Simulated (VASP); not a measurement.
Runs of VASP 6.6.1 on Cr. The structure is that of space group Fm-3m (No. 225), or close to it. The cells are those of the table. 

```tsv
task	cell	cutoff (eV)	gap on the mesh (eV)	pressure (GPa)
single point	a = 2.535 Å, angles 60.0°, 1 atom	520	none	6.9
single point	a = 2.561 Å, angles 60.0°, 1 atom	520	none	-0.4
relaxation of cell and atoms	relaxed from a = 2.546 Å, angles 60.0°, 1 atom	600	none	0.0
single point	a = 2.611 Å, angles 60.0°, 1 atom	520	none	-12.6
single point	a = 2.644 Å, angles 60.0°, 1 atom	520	none	-18.8
single point	a = 2.482 Å, angles 60.0°, 1 atom	520	none	(b)
single point	a = 2.509 Å, angles 60.0°, 1 atom	520	none	(c)
single point	a = 2.586 Å, angles 60.0°, 1 atom	520	none	-7.0
single point	a = 2.454 Å, angles 60.0°, 1 atom	520	none	(a)
```

Alike in all rows: level PBE; potentials or basis VASP PAW PBE potentials, release 64 (Cr_pv); no spin polarisation; k mesh 20 × 20 × 20; smearing gaussian 0.1 eV.

Estimate the missing entries.

(a) 39.1; (b) 27.0; (c) 16.3.

Caveats: the run has no spin polarisation.

A gap of «none» marks levels without a gap at the run's occupations.

Wall-clock times: PBE single point (8 runs), 26 to 46 s each; PBE cell relaxation, 73 s. They ran on one MPI rank of Intel Xeon 8259CL. Launch command: `mpirun -np 1 vasp_std > vasp.out`. Each time covers all that its run computed. The hosts were shared with other jobs.
